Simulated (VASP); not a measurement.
H17C36, 53 atoms in the cell. The cell holds a slab with vacuum, 53 atoms: a = 7.573 Å, b = 7.573 Å, c = 17.776 Å, α = 90.00°, β = 90.00°, γ = 60.00°. 

```yaml
Program: VASP 6.6.1
Task: single point
Functional: PBEsol
Potentials_or_basis: VASP PAW PBE potentials, release 64 (H, C)
Cutoff: 520 eV
k_mesh: 2 × 2 × 1
Occupations: gaussian, width 0.02 eV
Spin: collinear spin
Dipole_correction: no
Further_INCAR_settings: LREAL = Auto; ALGO = Normal; EDIFF = 1e-07; NBANDS = 116
```

Potentials or basis: VASP PAW PBE potentials, release 64 (H, C).

The run is started by

```bash
$ cat potpaw_PBE.64/H/POTCAR potpaw_PBE.64/C/POTCAR > POTCAR
$ mpirun -np 1 vasp_std > vasp.out
```

Hardware: 1 × NVIDIA H100 80GB with 1 thread of AMD EPYC 7R13 Processor (Zen 3), with other jobs on the host.

How long does it take, and how much memory?

Wall time 6.8 min on 1 × NVIDIA H100 80GB with 1 thread of AMD EPYC 7R13 Processor (Zen 3) (shared host), peak memory 2.1 GiB. Counts: scf iterations 30, k points 4.
